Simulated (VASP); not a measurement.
Set up this calculation in VASP 6.6.1, as the native input.

```yaml
Task: single point
Functional: PBE
Potentials_or_basis: VASP PAW PBE potentials, release 64 (S, W_sv)
Cutoff: 400 eV
k_mesh: 6 × 6 × 1
Occupations: gaussian, width 0.02 eV
Spin: no spin polarisation
Dipole_correction: yes
Further_INCAR_settings: ALGO = Normal; EDIFF = 1e-06; NBANDS = 20; NELMDL = -8
```

The structure of WS2 lies in POSCAR:

```
WS2
1.0
    3.1875017560      0.0000000000      0.0000000000
   -1.5937508780      2.7604574950      0.0000000000
    0.0000000000      0.0000000000     26.2846812430
S W
2 1
Direct
    0.3333333333      0.6666666667      0.4402248672
    0.3333333333      0.6666666667      0.5597751328
    0.6666666667      0.3333333333      0.5000000000
```

The input as run:

INCAR

```
SYSTEM = WS2
  PREC = Accurate
  ENCUT = 400
  EDIFF = 1E-6
  ISMEAR = 0
  SIGMA = 0.02
  LREAL = .FALSE.
  LASPH = .TRUE.
  NELM = 120
  ALGO = Normal
  ISIF = 2
  LWAVE = .FALSE.
  LCHARG = .FALSE.
  LDIPOL = .TRUE.
  IDIPOL = 3
  DIPOL = 0.5 0.5 0.500
  GGA = PE
  NBANDS = 20
  GGA_COMPAT = .FALSE.
  NELMDL = -8
```

KPOINTS

```
Automatic mesh
0
G
  6 6 1
  0 0 0
```

Potentials or basis: VASP PAW PBE potentials, release 64 (S, W_sv).

Run with:

```bash
$ cat potpaw_PBE.64/S/POTCAR potpaw_PBE.64/W_sv/POTCAR > POTCAR
$ mpirun -np 1 vasp_std > vasp.out
```

Results of the run:

The largest force is 0.008 eV/Å and the band gap on the k mesh is 1.81 eV.

Caveat: spin-orbit coupling is left out, which moves the levels of the heavy elements.

Wall time 58 s on 1 thread of Intel Xeon 8481C (shared host), peak memory 0.3 GiB.
